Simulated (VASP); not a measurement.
Here is a VASP 6.6.1 calculation.

File POSCAR:

```
B12BrN11
1.0
    0.0000000000      3.6057950000      3.6057950000
    3.6057950000      0.0000000000      3.6057950000
    5.4086930000      5.4086930000      0.0000000000
B N Br
12 11 1
Direct
    0.0041400000      0.0037420000      0.9952580000
    0.0011720000      0.0006370000      0.6700530000
    0.4791570000      0.4784860000      0.3164680000
    0.0049770000      0.0044070000      0.3260250000
    0.5064260000      0.5060760000      0.9913120000
    0.4686540000      0.4681640000      0.7267800000
    0.9935160000      0.4967260000      0.0043990000
    0.4890090000      0.0586140000      0.3115910000
    0.0005660000      0.4957170000      0.6688210000
    0.4972100000      0.9930000000      0.0044330000
    0.0591220000      0.4885150000      0.3115710000
    0.4962500000      0.9999880000      0.6688470000
    0.1269090000      0.1264300000      0.0819630000
    0.1289310000      0.1284400000      0.7480020000
    0.1330050000      0.1325300000      0.4101230000
    0.6227130000      0.6221860000      0.0827730000
    0.6284000000      0.6278880000      0.7516800000
    0.1335700000      0.6292610000      0.0753400000
    0.6291270000      0.1254100000      0.4143220000
    0.1165730000      0.6264810000      0.7576930000
    0.6296550000      0.1331650000      0.0753530000
    0.1260700000      0.6284910000      0.4142850000
    0.6269450000      0.1160420000      0.7577380000
    0.6187780000      0.6182640000      0.4254920000
```

File INCAR.step1:

```
SYSTEM = B12BrN11
PREC = Accurate ; ENCUT = 580
ISMEAR = -1 ; SIGMA = 0.05
LREAL = .FALSE. ; LASPH = .TRUE.
NELM = 120 ; NELECT = 96.0
ISYM = 0 ; NBANDS = 67
GGA = PE ; ALGO = Normal
EDIFF = 1E-5 ; LWAVE = .TRUE.
LCHARG = .FALSE. ; GGA_COMPAT = .FALSE.
```

Contents of INCAR.step2:

```
SYSTEM = B12BrN11
PREC = Accurate ; ENCUT = 580
EDIFF = 1E-6 ; ISMEAR = -1
SIGMA = 0.05 ; LREAL = .FALSE.
LASPH = .TRUE. ; NELM = 120
ALGO = Normal ; ISIF = 2
LWAVE = .FALSE. ; LCHARG = .FALSE.
METAGGA = R2SCAN ; LMIXTAU = .TRUE.
NELECT = 96.0 ; ISYM = 0
NBANDS = 67 ; ISTART = 1
GGA_COMPAT = .FALSE.
```

The input KPOINTS:

```
Automatic mesh
0
Gamma
  1 1 1
  0.25 0.25 0.25
```

Potentials or basis: VASP PAW PBE potentials, release 64 (B, N, Br).

Command:

```console
$ cat potpaw_PBE.64/B/POTCAR potpaw_PBE.64/N/POTCAR potpaw_PBE.64/Br/POTCAR > POTCAR
$ cp INCAR.step1 INCAR
$ mpirun -np 1 vasp_std > vasp.out
$ cp INCAR.step2 INCAR
$ mpirun -np 1 vasp_std > vasp.out
```

(1) Predict the largest force.

Answers

(1) 0.243 eV/Å.

Caveat: the k points lie up to 1.51 Å⁻¹ apart, too coarse for converged energies, forces and pressures; the cell carries a net charge on a neutralising background, which shifts energy and pressure; the PAW data sets were made with another functional, which shifts forces and pressure a little.

Run time: the r2SCAN single point behind this (24 atoms in its input) took 1.8 min of wall time on one MPI rank of Intel Xeon 8481C. The host was shared, so the time is rough.
